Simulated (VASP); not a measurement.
Write the native input for VASP 6.6.1 that does the following.

* Task: relaxation of cell and atoms
* Functional: PBE
* Potentials or basis: VASP PAW PBE potentials, release 64 (Cr_pv)
* Cutoff: 600 eV
* k mesh: 20 × 20 × 20
* Occupations: gaussian, width 0.1 eV
* Spin: no spin polarisation
* Dipole correction: no
* Further INCAR settings: ALGO = Normal; EDIFF = 1e-06; IBRION = 2; EDIFFG = -0.005; NSW = 100; ISIF = 3

The structure of Cr lies in POSCAR:

```
Cr
1.0
   -1.4248462185      1.4248462185      1.4248462185
    1.4248462185     -1.4248462185      1.4248462185
    1.4248462185      1.4248462185     -1.4248462185
Cr
1
Direct
    0.0000000000      0.0000000000      0.0000000000
```

These files were run (other wordings do the same):

INCAR

```
PREC = Accurate ; ENCUT = 600
EDIFF = 1E-6 ; ISMEAR = 0
SIGMA = 0.1 ; LREAL = F
LASPH = T ; NELM = 80
ALGO = Normal ; ISIF = 3
LWAVE = F ; LCHARG = F
GGA = PE ; IBRION = 2
NSW = 100 ; EDIFFG = -0.005
```

KPOINTS

```
regular mesh
0
Gamma
  20 20 20
```

Potentials or basis: VASP PAW PBE potentials, release 64 (Cr_pv).

Launch:

```console
$ cat potpaw_PBE.64/Cr_pv/POTCAR > POTCAR
$ mpirun -np 1 vasp_std > vasp.out
```

Results of the run:

- Relaxed volume: 11.52 Å³/atom
- Relaxed cell: a = 2.465 Å, b = 2.465 Å, c = 2.465 Å, α = 109.47°, β = 109.47°, γ = 109.47°
- Space group after relaxing (to 0.05 Å): Im-3m (No. 229)
- Energy gained by relaxing: 0.2 meV/atom
- Ionic steps: 3
- Pressure after relaxing: 0.0 GPa
- Band gap on the k mesh: zero (band 6 reaches 13.46 eV, above the bottom of band 7 at 10.09 eV)

Caveat: the run has no spin polarisation.

It took 50 s on 1 thread of AMD EPYC 7R13 Processor (Zen 3) (shared host), peak memory 0.13 GiB.
